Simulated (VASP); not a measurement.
# SiHC (P4_2/mmc) in VASP: a series of runs, part 2 of 2

VASP 6.6.1. The steps go on from the part before.

## 3. Single point, PBE, collinear spin

This run uses another cell than the first one, of 11.05 Å³/atom.

Input file INCAR:

```
SYSTEM = SiHC
PREC = Accurate ; ENCUT = 600
EDIFF = 1E-6 ; ISMEAR = 0
SIGMA = 0.1 ; LREAL = .False.
LASPH = .True. ; NELM = 200
ALGO = Normal ; ISIF = 2
LWAVE = .False. ; LCHARG = .True.
ISPIN = 2 ; MAGMOM = 0 0 0 0 1 1
LORBIT = 11 ; GGA = PE
LELF = .True. ; LVHAR = .True.
NBANDS = 22 ; GGA_COMPAT = .False.
```

Input file KPOINTS:

```
regular mesh
0
Gamma
  6 6 4
  0 0 0
```

Input file POSCAR:

```
SiHC
1.0
    3.2608354200      0.0000000000      0.0000000000
    0.0000000000      3.2608354200      0.0000000000
    0.0000000000      0.0000000000      6.2346320100
Si H C
2 2 2
Direct
    0.0000000000      0.0000000000      0.7500000000
    0.0000000000      0.0000000000      0.2500000000
    0.5000000000      0.5000000000      0.0000000000
    0.5000000000      0.5000000000      0.5000000000
    0.5000000000      0.0000000000      0.5000000000
    0.0000000000      0.5000000000      0.0000000000
```

Potentials or basis: VASP PAW PBE potentials, release 64 (Si, H, C).

Run with:

```
$ cat potpaw_PBE.64/Si/POTCAR potpaw_PBE.64/H/POTCAR potpaw_PBE.64/C/POTCAR > POTCAR
$ mpirun -np 1 vasp_std > vasp.out
```

OUTCAR:

```text
SYSTEM = SiHC
   PREC = Accurate
   ENCUT = 600
   EDIFF = 1E-6
   ISMEAR = 0
   LREAL = .False.
   LASPH = .True.
   NELM = 200
   ISIF = 2
   ISPIN = 2
   LORBIT = 11
   GGA = PE

 ion  position               nearest neighbor table
   1  0.000  0.000  0.750-   5 2.26   6 2.26   6 2.26   5 2.26   2 3.12   2 3.12
   2  0.000  0.000  0.250-   5 2.26   6 2.26   6 2.26   5 2.26   1 3.12   1 3.12
   3  0.500  0.500  0.000-
   4  0.500  0.500  0.500-
   5  0.500  0.000  0.500-   1 2.26   2 2.26   1 2.26   2 2.26
   6  0.000  0.500  0.000-   1 2.26   2 2.26   1 2.26   2 2.26

  LATTYP: Found a simple tetragonal cell.
 ALAT       =     3.2608354200
 C/A-ratio  =     1.9119738371

  Lattice vectors:

 A1 = (   3.2608354200,   0.0000000000,   0.0000000000)
 A2 = (   0.0000000000,   3.2608354200,   0.0000000000)
 A3 = (   0.0000000000,   0.0000000000,   6.2346320100)

Analysis of symmetry for initial positions (statically):
=====================================================================
 Subroutine PRICEL returns:
 Original cell was already a primitive cell.

 Routine SETGRP: Setting up the symmetry group for a
 simple tetragonal supercell.

 Subroutine GETGRP returns: Found 16 space group operations
 (whereof  8 operations were pure point group operations)
 out of a pool of 16 trial point group operations.

The static configuration has the point symmetry D_2h.
 The point group associated with its full space group is D_4h.

Analysis of symmetry for dynamics (positions and initial velocities):
=====================================================================
 Subroutine PRICEL returns:
 Original cell was already a primitive cell.

 Routine SETGRP: Setting up the symmetry group for a
 simple tetragonal supercell.

 Subroutine GETGRP returns: Found 16 space group operations
 (whereof  8 operations were pure point group operations)
 out of a pool of 16 trial point group operations.

[... 182 lines left out ...]
 spin component 1

 k-point     1 :       0.0000    0.0000    0.0000
  band No.  band energies     occupation
      1      -8.7621      1.00000
      2      -6.7050      1.00000
      3      -3.8588      1.00000
      4       2.7929      1.00000
      5       2.9641      1.00000
      6       3.0622      1.00000
[... 565 lines left out ...]
     20      15.4116      0.00000
     21      16.1358      0.00000

 [... further k-points ...]

 spin component 2

 k-point     1 :       0.0000    0.0000    0.0000
  band No.  band energies     occupation
      1      -8.7620      1.00000
      2      -6.7050      1.00000
      3      -3.8587      1.00000
      4       2.7930      1.00000
      5       2.9641      1.00000
      6       3.0622      1.00000
[... 565 lines left out ...]
     20      15.4117      0.00000
     21      16.1360      0.00000

 [... further k-points ...]

 [bands above 21 left out]

------------------------ aborting loop because EDIFF is reached ----------------------------------------

  FORCE on cell =-STRESS in cart. coord.  units (eV):
  Direction    XX          YY          ZZ          XY          YZ          ZX
  --------------------------------------------------------------------------------------
  -------------------------------------------------------------------------------------
  Total       -8.5963175     -8.5963175    -12.4995850     -0.0000000      0.0000000      0.0000000
  in kB     -207.7564154   -207.7564154   -302.0908639     -0.0000000      0.0000000      0.0000000
  external PRESSURE =    -239.2012315 kB  Pullay stress =       0.0000000 kB

 VOLUME and BASIS-vectors are now :
 -----------------------------------------------------------------------------
  energy-cutoff  :      600.00
  volume of cell :       66.29
      direct lattice vectors                 reciprocal lattice vectors
     3.260835420  0.000000000  0.000000000     0.306669878  0.000000000  0.000000000
     0.000000000  3.260835420  0.000000000     0.000000000  0.306669878  0.000000000
     0.000000000  0.000000000  6.234632010     0.000000000  0.000000000  0.160394390

 POSITION                                       TOTAL-FORCE (eV/Angst)
 -----------------------------------------------------------------------------------
      0.00000      0.00000      4.67597        -0.000000      0.000000     -0.000000
      0.00000      0.00000      1.55866         0.000000      0.000000      0.000000
      1.63042      1.63042      0.00000         0.000000      0.000000      0.000000
      1.63042      1.63042      3.11732         0.000000      0.000000      0.000000
      1.63042      0.00000      3.11732         0.000000      0.000000      0.000000
      0.00000      1.63042      0.00000         0.000000      0.000000      0.000000
 -----------------------------------------------------------------------------------
    total drift:                                0.000000     -0.000000      0.000000

  FREE ENERGIE OF THE ION-ELECTRON SYSTEM (eV)
  ---------------------------------------------------
  free  energy   TOTEN  =       -28.8990615457 eV

  energy  without entropy=      -28.8888187021  energy(sigma->0) =      -28.89394012

 total charge

# of ion       s       p       d       tot
------------------------------------------
    1        0.863   0.603   0.000   1.466
    2        0.863   0.603   0.000   1.466
    3        0.392   0.024   0.000   0.416
    4        0.392   0.024   0.000   0.416
    5        0.863   1.331   0.000   2.194
    6        0.863   1.331   0.000   2.194
--------------------------------------------------
tot          4.237   3.915   0.000   8.152

 magnetization (x)

# of ion       s       p       d       tot
------------------------------------------
    1        0.000   0.000   0.000   0.000
    2        0.000   0.000   0.000   0.000
    3        0.000   0.000   0.000   0.000
    4        0.000   0.000   0.000   0.000
    5       -0.000  -0.000   0.000  -0.000
    6       -0.000  -0.000   0.000  -0.000
--------------------------------------------------
tot          0.000   0.000   0.000   0.000
```

OSZICAR:

```text
N       E                     dE             d eps       ncg     rms          rms(c)
DAV:   1     0.281568195695E+02    0.28157E+02   -0.78822E+03  2640   0.783E+02
DAV:   2    -0.268508632133E+02   -0.55008E+02   -0.50768E+02  3422   0.131E+02
DAV:   3    -0.301143930228E+02   -0.32635E+01   -0.32150E+01  3376   0.263E+01
DAV:   4    -0.301427914143E+02   -0.28398E-01   -0.28387E-01  3120   0.297E+00
DAV:   5    -0.301430477150E+02   -0.25630E-03   -0.25629E-03  3350   0.276E-01    0.804E+00
DAV:   6    -0.288384332478E+02    0.13046E+01   -0.32665E+00  3098   0.925E+00    0.285E+00
DAV:   7    -0.289043545818E+02   -0.65921E-01   -0.61506E-01  3074   0.349E+00    0.170E+00
DAV:   8    -0.288974594805E+02    0.68951E-02   -0.42744E-02  2964   0.113E+00    0.728E-01
DAV:   9    -0.288987124006E+02   -0.12529E-02   -0.81678E-03  3208   0.564E-01    0.268E-01
DAV:  10    -0.288988108877E+02   -0.98487E-04   -0.18159E-03  3214   0.191E-01    0.110E-01
DAV:  11    -0.288989860906E+02   -0.17520E-03   -0.29880E-04  2982   0.864E-02    0.527E-02
DAV:  12    -0.288990447574E+02   -0.58667E-04   -0.52001E-05  3076   0.400E-02    0.240E-02
DAV:  13    -0.288990595446E+02   -0.14787E-04   -0.12805E-05  3092   0.196E-02    0.808E-03
DAV:  14    -0.288990612407E+02   -0.16961E-05   -0.27772E-06  3150   0.845E-03    0.281E-03
DAV:  15    -0.288990615457E+02   -0.30501E-06   -0.31226E-07  1920   0.306E-03
   1 F= -.28899062E+02 E0= -.28893940E+02  d E =-.102428E-01  mag=     0.0001
```

Run time: 2.2 min. Hardware: 1 thread of Intel Xeon 8481C, shared host; peak memory 0.26 GiB.

What came out:

* Free energy: -28.8991 eV
* Pressure: -23.9 GPa
* Band gap on the k mesh: zero (filled and empty bands overlap)
* Net moment: 0.00 μB per cell
* Valence electrons inside the program's atomic spheres: Si 1.47; H 0.42; C 2.19

Levels at points of the mesh, in eV from the Fermi level:
Spin up:
```csv
k point,band 7,band 8,band 9,band 10,band 11,band 12
"(0.00, 0.00, 0.00)",-2.49,-0.78,-0.78,0.55,0.86,1.36
"(0.50, 0.00, 0.00)",-1.73,-0.29,0.49,1.03,1.03,2.47
"(0.50, 0.50, 0.00)",-4.34,-4.22,-4.22,-0.71,-0.71,3.18
"(0.00, 0.00, 0.50)",-1.33,-1.33,-0.02,-0.02,1.60,1.60
"(0.50, 0.00, 0.50)",-3.40,-1.70,-0.28,-0.25,1.76,3.19
"(0.50, 0.50, 0.50)",-4.55,-4.55,-0.67,-0.67,1.60,1.60
```
Spin down:
| k point | band 6 | band 7 | band 8 | band 9 | band 10 | band 11 | band 12 | band 13 |
| --- | --- | --- | --- | --- | --- | --- | --- | --- |
| (0.00, 0.00, 0.00) | -2.49 | -2.49 | -0.78 | -0.78 | 0.55 | 0.86 | 1.36 | 3.28 |
| (0.50, 0.00, 0.00) | -5.14 | -1.73 | -0.29 | 0.49 | 1.03 | 1.03 | 2.47 | 3.36 |
| (0.50, 0.50, 0.00) | -5.54 | -4.34 | -4.22 | -4.22 | -0.71 | -0.71 | 3.18 | 4.56 |
| (0.00, 0.00, 0.50) | -2.23 | -1.33 | -1.33 | -0.02 | -0.02 | 1.60 | 1.60 | 3.52 |
| (0.50, 0.00, 0.50) | -3.99 | -3.40 | -1.70 | -0.28 | -0.25 | 1.76 | 3.19 | 3.57 |
| (0.50, 0.50, 0.50) | -6.52 | -4.55 | -4.55 | -0.67 | -0.67 | 1.60 | 1.60 | 1.61 |

Caveat: the stress differs along the axes, from -30 to -21 GPa.
